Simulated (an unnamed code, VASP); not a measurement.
## Rb in VASP and in the unnamed code

The input INCAR:

```
SYSTEM = Rb
  PREC = Accurate
  ENCUT = 520
  EDIFF = 1E-6
  ISMEAR = -1
  SIGMA = 0.08
  LREAL = .FALSE.
  LASPH = .TRUE.
  NELM = 80
  ALGO = Normal
  ISIF = 2
  LWAVE = .FALSE.
  LCHARG = .FALSE.
  GGA = PE
  NBANDS = 16
```

Contents of KPOINTS:

```
Automatic mesh
0
G
  7 7 7
  0 0 0
```

File POSCAR:

```
Rb
1.0
    0.0000000000      4.5098618113      4.5098618113
    4.5098618113      0.0000000000      4.5098618113
    4.5098618113      4.5098618113      0.0000000000
Rb
2
Direct
   -0.1250000000     -0.1250000000     -0.1250000000
    0.1250000000      0.1250000000      0.1250000000
```

Input for the unnamed code:

```yaml
crystal:
  lattice:
    - [0.0, 4.5098618113, 4.5098618113]
    - [4.5098618113, 0.0, 4.5098618113]
    - [4.5098618113, 4.5098618113, 0.0]
  atoms:
    - { symbol: Rb, position: [-0.125, -0.125, -0.125] }
    - { symbol: Rb, position: [0.125, 0.125, 0.125] }
kpoints:
  mp_grid: { grid: [7, 7, 7] }
scf:
  occupations: { method: fermi_dirac, width: 0.08 }
hamiltonian:
  xc: pbe
  pseudopotentials: { kind: all_electron, lapw: { basis_error: 0.001 } }
output:
  forces: true
  stress: true
  eigenvalues: true
  populations: true
```

Change from the starting cell: volume scaled by 0.65, LAPW.

Alike in both runs: task single point; functional PBE; k mesh 7 × 7 × 7; occupations fermi-dirac, width 0.08 eV; no spin polarisation.

|  | VASP | unnamed code |
| --- | --- | --- |
| version | VASP 6.6.1 | unnamed code |
| potentials or method | VASP PAW PBE potentials, release 64 (Rb_sv), cutoff 520 eV | all-electron LAPW, scalar-relativistic |

```csv
,VASP,unnamed code,unnamed code less VASP
pressure (GPa),0.8,0.8,0.00
```

The unnamed code ran all-electron here, and VASP with PAW potentials.

How long it took:

- unnamed code: 4.7 s of wall time on 1 thread of an Arm Neoverse V1, started by `dft run input.yaml --threads 1 --pin off --max-ram 2048MiB --backend cpu --events-out ev --progress --plain --runs-dir out`.

Each time is that of a single run on a shared host, so it is rough. A time includes anything else that the run computed. The unnamed code was a development build. These times show the scale of the cost.
